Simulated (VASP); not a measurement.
# ZnF2 (P4_2/mnm) in VASP: further runs, part 2 of 2

VASP 6.6.1. Earlier steps stand in the parts before.

**3. Single point, PBEsol (11.56 Å³/atom)**

This run uses another cell than the first one, of 11.56 Å³/atom.

Contents of INCAR:

```
SYSTEM = ZnF2
PREC = Accurate
ENCUT = 600
EDIFF = 1E-6
ISMEAR = -1
SIGMA = 0.05
LREAL = .False.
LASPH = .True.
NELM = 120
ALGO = Normal
ISIF = 2
LWAVE = .False.
LCHARG = .True.
GGA = PS
LELF = .True.
LVHAR = .True.
NBANDS = 35
GGA_COMPAT = .False.
```

Contents of KPOINTS:

```
regular mesh
0
Gamma
  6 6 9
  0 0 0
```

Contents of POSCAR:

```
ZnF2
1.0
    4.7048000000      0.0000000000      0.0000000000
    0.0000000000      4.7048000000      0.0000000000
    0.0000000000      0.0000000000      3.1338000000
Zn F
2 4
Direct
    0.5000000000      0.5000000000      0.5000000000
    0.0000000000      0.0000000000      0.0000000000
    0.8024000000      0.1976000000      0.5000000000
    0.6976000000      0.6976000000      0.0000000000
    0.1976000000      0.8024000000      0.5000000000
    0.3024000000      0.3024000000      0.0000000000
```

Potentials or basis: VASP PAW PBE potentials, release 64 (Zn, F).

Command:

```sh
$ cat potpaw_PBE.64/Zn/POTCAR potpaw_PBE.64/F/POTCAR > POTCAR
$ mpirun -np 1 vasp_std > vasp.out
```

It took 72 s on 1 thread of Intel Xeon 6975P-C (Granite Rapids), shared host; peak memory 0.26 GiB.

The run converged. Its results:

| Quantity | Value |
| --- | --- |
| Free energy | -24.7168 eV |
| Pressure | 0.8 GPa |
| Largest force | 0.061 eV/Å |
| Band gap on the k mesh | 3.32 eV |

Forces in eV/Å, atoms in the order of the input:
```
Zn   0.000  0.000  0.000
Zn   0.000  0.000  0.000
F    0.043 -0.043  0.000
F   -0.043 -0.043  0.000
F   -0.043  0.043  0.000
F    0.043  0.043  0.000
```

Stress tensor (GPa, compression positive):
```
0.80 0.00 0.00
0.00 0.80 0.00
0.00 0.00 0.69
```

Levels at points of the mesh, in eV from the valence-band top:
| k point | band 24 | band 25 | band 26 | band 27 | band 28 | band 29 |
| --- | --- | --- | --- | --- | --- | --- |
| (0.00, 0.00, 0.00) | -0.38 | -0.38 | 0.00 | 3.32 | 9.24 | 9.43 |
| (0.50, 0.00, 0.00) | -0.66 | -0.47 | -0.47 | 5.96 | 5.96 | 10.38 |
| (0.50, 0.50, 0.00) | -1.27 | -0.40 | -0.40 | 6.91 | 6.91 | 9.02 |

Caveat: the PAW data sets were made with another functional, which shifts forces and pressure a little; an odd mesh through Γ misses points on the zone boundary, where band edges can lie.

**4. Single point, PBEsol (11.79 Å³/atom)**

This run uses another cell than the first one, of 11.79 Å³/atom.

Contents of INCAR:

```
PREC = Accurate
ENCUT = 600
EDIFF = 1E-6
ISMEAR = -1
SIGMA = 0.05
LREAL = F
LASPH = T
NELM = 120
ALGO = Normal
ISIF = 2
LWAVE = F
LCHARG = F
GGA = PS
NBANDS = 35
GGA_COMPAT = F
```

Contents of KPOINTS:

```
Automatic mesh
0
Gamma
  6 6 9
```

Changes to POSCAR since step 3:

```diff
@@ -2,5 +2,5 @@
 1.0
-    4.7048000000      0.0000000000      0.0000000000
-    0.0000000000      4.7048000000      0.0000000000
-    0.0000000000      0.0000000000      3.1338000000
+    4.7359585239      0.0000000000      0.0000000000
+    0.0000000000      4.7359585239      0.0000000000
+    0.0000000000      0.0000000000      3.1545542472
 Zn F
```

Command:

```sh
$ cat potpaw_PBE.64/Zn/POTCAR potpaw_PBE.64/F/POTCAR > POTCAR
$ mpirun -np 1 vasp_std > vasp.out
```

Run time: 74 s. Hardware: 1 thread of Intel Xeon 6975P-C (Granite Rapids), shared host; peak memory 0.26 GiB.

Results (log left out):

| Item | Value |
| --- | --- |
| Free energy | -24.7172 eV |
| Pressure | -1.6 GPa |
| Largest force | 0.087 eV/Å |
| Band gap on the k mesh | 3.29 eV |

Forces on the atoms (eV/Å):
```
Zn   0.000  0.000  0.000
Zn   0.000  0.000  0.000
F    0.062 -0.062  0.000
F   -0.062 -0.062  0.000
F   -0.062  0.062  0.000
F    0.062  0.062  0.000
```

Stress tensor (GPa, compression positive):
```
-1.41  0.00  0.00
 0.00 -1.41  0.00
 0.00  0.00 -1.94
```

Levels at points of the mesh, in eV from the valence-band top:
```
           k point  band 22  band 23  band 24  band 25  band 26  band 27  band 28  band 29  band 30  band 31
(0.00, 0.00, 0.00)    -1.45    -1.10    -0.36    -0.36     0.00     3.29     9.12     9.43     9.43    13.29
(0.50, 0.00, 0.00)    -1.54    -0.63    -0.63    -0.44    -0.44     5.90     5.90    10.36    10.36    12.73
(0.50, 0.50, 0.00)    -1.59    -1.20    -1.20    -0.37    -0.37     6.82     6.82     9.00     9.00    14.27
```

Caveat: the PAW data sets were made with another functional, which shifts forces and pressure a little; an odd mesh through Γ misses points on the zone boundary, where band edges can lie.

**5. Single point, PBEsol (12.02 Å³/atom)**

This run uses another cell than the first one, of 12.02 Å³/atom.

Contents of INCAR:

```
PREC = Accurate ; ENCUT = 600
EDIFF = 1E-6 ; ISMEAR = -1
SIGMA = 0.05 ; LREAL = False
LASPH = True ; NELM = 120
ALGO = Normal ; ISIF = 2
LWAVE = False ; LCHARG = False
GGA = PS ; NBANDS = 35
GGA_COMPAT = False
```

Contents of KPOINTS:

```
regular mesh
0
Gamma
  6 6 9
```

Changes to POSCAR since step 4:

```diff
@@ -2,5 +2,5 @@
 1.0
-    4.7359585239      0.0000000000      0.0000000000
-    0.0000000000      4.7359585239      0.0000000000
-    0.0000000000      0.0000000000      3.1545542472
+    4.7667123631      0.0000000000      0.0000000000
+    0.0000000000      4.7667123631      0.0000000000
+    0.0000000000      0.0000000000      3.1750389397
 Zn F
```

Potentials or basis: VASP PAW PBE potentials, release 64 (Zn, F).

Command:

```sh
$ cat potpaw_PBE.64/Zn/POTCAR potpaw_PBE.64/F/POTCAR > POTCAR
$ mpirun -np 1 vasp_std > vasp.out
```

OUTCAR:

```text
PREC = Accurate
   ENCUT = 600
   EDIFF = 1E-6
   ISMEAR = -1
   LREAL = False
   LASPH = True
   NELM = 120
   ISIF = 2
   GGA = PS

 ion  position               nearest neighbor table
   1  0.500  0.500  0.500-   3 2.04   5 2.04   4 2.07   6 2.07   4 2.07   6 2.07
   2  0.000  0.000  0.000-   4 2.04   6 2.04   5 2.07   3 2.07   3 2.07   5 2.07
   3  0.802  0.198  0.500-   1 2.04   2 2.07   2 2.07
   4  0.698  0.698  0.000-   2 2.04   1 2.07   1 2.07
   5  0.198  0.802  0.500-   1 2.04   2 2.07   2 2.07
   6  0.302  0.302  0.000-   2 2.04   1 2.07   1 2.07

  LATTYP: Found a simple tetragonal cell.
[... 1119 lines left out ...]
  -------------------------------------------------------------------------------------
  Total       -1.5013443     -1.5013443     -1.9083251      0.0000000      0.0000000      0.0000000
  in kB      -33.3429422    -33.3429422    -42.3814688      0.0000000      0.0000000      0.0000000
  external PRESSURE =     -36.3557844 kB  Pullay stress =       0.0000000 kB

 VOLUME and BASIS-vectors are now :
 -----------------------------------------------------------------------------
  energy-cutoff  :      600.00
  volume of cell :       72.14
      direct lattice vectors                 reciprocal lattice vectors
     4.766712363  0.000000000  0.000000000     0.209788199  0.000000000  0.000000000
     0.000000000  4.766712363  0.000000000     0.000000000  0.209788199  0.000000000
     0.000000000  0.000000000  3.175038940     0.000000000  0.000000000  0.314956767

 POSITION                                       TOTAL-FORCE (eV/Angst)
 -----------------------------------------------------------------------------------
      2.38336      2.38336      1.58752         0.000000     -0.000000      0.000000
      0.00000      0.00000      0.00000         0.000000     -0.000000      0.000000
      3.82481      0.94190      1.58752         0.078530     -0.078530      0.000000
      3.32526      3.32526      0.00000        -0.078530     -0.078530      0.000000
      0.94190      3.82481      1.58752        -0.078530      0.078530      0.000000
      1.44145      1.44145      0.00000         0.078530      0.078530      0.000000
 -----------------------------------------------------------------------------------
    total drift:                               -0.000000      0.000000     -0.000000

  FREE ENERGIE OF THE ION-ELECTRON SYSTEM (eV)
  ---------------------------------------------------
  free  energy   TOTEN  =       -24.6987741666 eV

  energy  without entropy=      -24.6987741666  energy(sigma->0) =      -24.69877417
```

stdout:

```text
POSCAR found type information on POSCAR ZnF
 POSCAR found :  2 types and       6 ions
 scaLAPACK will be used
 -----------------------------------------------------------------------------
|                                                                             |
|                                                                             |
|     You enforced a specific xc type in the INCAR file but a different       |
|     I HOPE YOU KNOW WHAT YOU ARE DOING!                                     |
|                                                                             |
 -----------------------------------------------------------------------------

 LDA part: xc-table for (Slater+PW92), standard interpolation
 POSCAR, INCAR and KPOINTS ok, starting setup
 FFT: planning ... GRIDC
 FFT: planning ... GRID_SOFT
 FFT: planning ... GRID
 WAVECAR not read
 entering main loop
```

It took 59 s on 1 thread of Intel Xeon 6975P-C (Granite Rapids), shared host; peak memory 0.26 GiB.

Results:

```yaml
Free_energy: -24.6988 eV
Pressure: -3.6 GPa
Largest_force: 0.111 eV/Å
Band_gap_on_the_k_mesh: 3.26 eV
```

Forces in eV/Å, atoms in the order of the input:
```
Zn   0.000  0.000  0.000
Zn   0.000  0.000  0.000
F    0.079 -0.079  0.000
F   -0.079 -0.079  0.000
F   -0.079  0.079  0.000
F    0.079  0.079  0.000
```

Caveat: the cell stands under tension; the PAW data sets were made with another functional, which shifts forces and pressure a little; an odd mesh through Γ misses points on the zone boundary, where band edges can lie.

**6. The runs side by side**

```tsv
cell	gap on the mesh (eV)	pressure (GPa)	largest force (eV/Å)
a = 4.673, b = 4.673, c = 3.113 Å, 6 atoms	3.36	3.4	0.03
a = 4.705, b = 4.705, c = 3.134 Å, 6 atoms	3.32	0.8	0.06
a = 4.736, b = 4.736, c = 3.155 Å, 6 atoms	3.29	-1.6	0.09
a = 4.767, b = 4.767, c = 3.175 Å, 6 atoms	3.26	-3.6	0.11
```

Alike in all rows: task single point; level PBEsol; potentials or basis VASP PAW PBE potentials, release 64 (Zn, F); no spin polarisation; k mesh 6 × 6 × 9; cutoff (eV) 600; smearing fermi-dirac 0.05 eV.

Caveats: the PAW data sets were made with another functional, which shifts forces and pressure a little; an odd mesh through Γ misses points on the zone boundary, where band edges can lie; the cell stands under pressure (at least some runs); the cell stands under tension (at least some runs).

Total energies depend on the potentials used, so only differences within one code and one set of settings carry meaning.
